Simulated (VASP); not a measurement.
Wanted: the native input for a VASP 6.6.1 run.

```
Task                   : single point
Functional             : PBE
Potentials or basis    : VASP PAW PBE potentials, release 64 (Cd, S)
Cutoff                 : 500 eV
k mesh                 : 8 × 8 × 5
Occupations            : gaussian, width 0.05 eV
Spin                   : no spin polarisation
Dipole correction      : no
Further INCAR settings : ALGO = Normal; EDIFF = 1e-06; NBANDS = 26
```

The structure of CdS lies in POSCAR:

```
CdS
1.0
    4.1111839979      0.0000000000      0.0000000000
   -2.0555919990      3.5603897818      0.0000000000
    0.0000000000      0.0000000000      6.7130000000
Cd S
2 2
Direct
    0.3333333333      0.6666666667      0.0006996399
    0.6666666667      0.3333333333      0.5006996399
    0.3333333333      0.6666666667      0.3763003601
    0.6666666667      0.3333333333      0.8763003601
```

The input as run:

INCAR

```
SYSTEM = CdS
PREC = Accurate
ENCUT = 500
EDIFF = 1E-6
ISMEAR = 0
SIGMA = 0.05
LREAL = .FALSE.
LASPH = .TRUE.
NELM = 120
ALGO = Normal
ISIF = 2
LWAVE = .FALSE.
LCHARG = .FALSE.
GGA = PE
NBANDS = 26
GGA_COMPAT = .FALSE.
```

KPOINTS

```
regular mesh
0
G
  8 8 5
  0 0 0
```

Potentials or basis: VASP PAW PBE potentials, release 64 (Cd, S).

The run is started by

```console
$ cat potpaw_PBE.64/Cd/POTCAR potpaw_PBE.64/S/POTCAR > POTCAR
$ mpirun -np 1 vasp_std > vasp.out
```

It gave:

The pressure is 3.9 GPa and the band gap on the k mesh is 1.24 eV.

Caveat: the cell stands under pressure.

Wall time 81 s on 1 thread of Intel(R) Xeon(R) Processor (Emerald Rapids), with other jobs on the host, peak memory 0.23 GiB.
